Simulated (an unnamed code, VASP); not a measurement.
# AlB2P3: VASP beside the unnamed code

```xyz
12
Lattice="1.7078 -2.9578 0.0007 -5.1148 -2.9530 -0.0029 -0.0043 -0.0006 -8.6543" Properties=species:S:1:pos:R:3 pbc="T T T"
Al   -3.4099   -3.9396   -2.8490
Al   -1.7065   -0.9840   -2.8479
B    -1.7071   -2.9560   -8.4883
B    -3.4107   -5.9114   -8.4894
B    -1.7051   -4.9267   -5.8979
B    -0.0016   -1.9714   -5.8968
P    -1.7071   -2.9560   -6.5160
P    -3.4106   -5.9114   -6.5171
P    -1.7047   -4.9271   -3.9224
P    -0.0014   -1.9715   -3.9213
P    -3.4081   -3.9399   -0.4615
P    -1.7046   -0.9845   -0.4604
```

Change from the starting cell: cell x2, atoms moved at random (sigma 0.05 Å) and cell strained at random (1.5 %), then relaxed without symmetry.

Alike in both runs: functional PBE; k mesh 6 × 4 × 4; occupations gaussian, width 0.2 eV; no spin polarisation.

The unnamed code relaxed the structure, and its values are those at the end. VASP's run is a single point on that final structure, the one shown.

|  | VASP | unnamed code |
| --- | --- | --- |
| version | VASP 6.6.1 | unnamed code |
| potentials or method | VASP PAW PBE potentials, release 64 (Al, B, P) | scalar-relativistic, plane waves, PAW |
| plane-wave cutoff (eV) | 520 | 420 |
| valence electrons in the cell | 48 | 48 |

|  | VASP | unnamed code | unnamed code less VASP |
| --- | --- | --- | --- |
| gap on the k mesh at the Fermi level (eV) | 0.18 | 0.18 | +0.004 |
| least direct gap on the mesh (eV) | 0.18 | 0.18 | +0.004 |
| pressure (GPa) | -0.1 | 0.0 | +0.15 |
| rms of the force components (eV/Å) | 0.004 | 0.001 | -0.0033 |

Cost of the runs:

- unnamed code: 5.9 min of wall time on 1 thread of an Intel Xeon at 2.5 GHz (Skylake/Cascade Lake), started by `dft run input.yaml --threads 1 --pin off --max-ram 2560MiB --backend cpu --events-out ev --progress --plain --runs-dir out`.

Each time is that of a single run on a shared host, so it is rough. The unnamed code's time covers its whole relaxation, of 6 steps. The unnamed code was a development build. These times show the scale of the cost.
